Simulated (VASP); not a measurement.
Al2O3:

```
CELL_PARAMETERS angstrom
1.47540 0.85182 5.66895
-1.47540 0.85182 5.66895
0.00000 -1.70365 5.66895
ATOMIC_POSITIONS crystal
Al 0.30674 0.30674 0.30674
Al 0.80706 0.80706 0.80706
O 0.19349 0.19349 0.19349
O 0.41788 0.41788 0.41788
O 0.97183 0.97183 0.97183
```

- Program: VASP 6.6.1
- Task: relaxation of cell and atoms
- Functional: LDA
- Potentials or basis: VASP PAW LDA potentials, release 64 (Al, O)
- Cutoff: 840 eV
- k mesh: 11 × 11 × 11
- Occupations: gaussian, width 0.03 eV
- Spin: no spin polarisation

At the start: pressure 9.9 GPa; volume 8.55 Å³/atom.

How do energy, volume and symmetry change on relaxing?

Over 15 steps the energy falls by 10.5 meV/atom and the volume is 8.88 Å³/atom (+3.8 %); space group R3m (No. 160, to 0.1 Å) before and after.

Step by step:
| step | energy change (eV) | largest force (eV/Å) | pressure (GPa) | volume (Å³) |
| --- | --- | --- | --- | --- |
| 1 | 0.0000 | 0.1454 | 9.94 | 42.75 |
| 2 | 0.0005 | 0.2723 | -8.72 | 46.11 |
| 3 | -0.0508 | 0.0815 | -0.03 | 44.38 |
| 4 | -0.0508 | 0.0774 | 0.16 | 44.35 |
| 5 | -0.0510 | 0.0270 | 0.09 | 44.37 |
| 6 | -0.0510 | 0.0099 | 0.10 | 44.37 |
| 7 | -0.0510 | 0.0048 | -0.08 | 44.40 |
| 8 | -0.0510 | 0.0036 | -0.03 | 44.39 |
| 9 | -0.0510 | 0.0025 | 0.00 | 44.38 |
| 10 | -0.0510 | 0.0022 | 0.01 | 44.38 |
| 11 | -0.0510 | 0.0012 | 0.00 | 44.38 |
| 12 | -0.0524 | 0.0013 | 0.05 | 44.38 |
| 13 | -0.0524 | 0.0013 | -0.05 | 44.40 |
| 14 | -0.0524 | 0.0009 | 0.00 | 44.39 |
| 15 | -0.0524 | 0.0009 | 0.00 | 44.39 |

Final structure:
```yaml
crystal:
  lattice:
    - [1.49678, 0.86417, 5.71977]
    - [-1.49678, 0.86417, 5.71977]
    - [0.00000, -1.72833, 5.71977]
  atoms:
    - { symbol: Al, position: [0.30664, 0.30664, 0.30664] }
    - { symbol: Al, position: [0.80704, 0.80704, 0.80704] }
    - { symbol: O, position: [0.19355, 0.19355, 0.19355] }
    - { symbol: O, position: [0.41793, 0.41793, 0.41793] }
    - { symbol: O, position: [0.97184, 0.97184, 0.97184] }
```

The LDA cell relaxation behind this (5 atoms in its input) took 11 min on 8 MPI ranks of Intel Xeon Platinum 8488C (Sapphire Rapids). The command was `mpirun -np 8 vasp_std > vasp.out`. The host was shared with other jobs, which can slow a run.
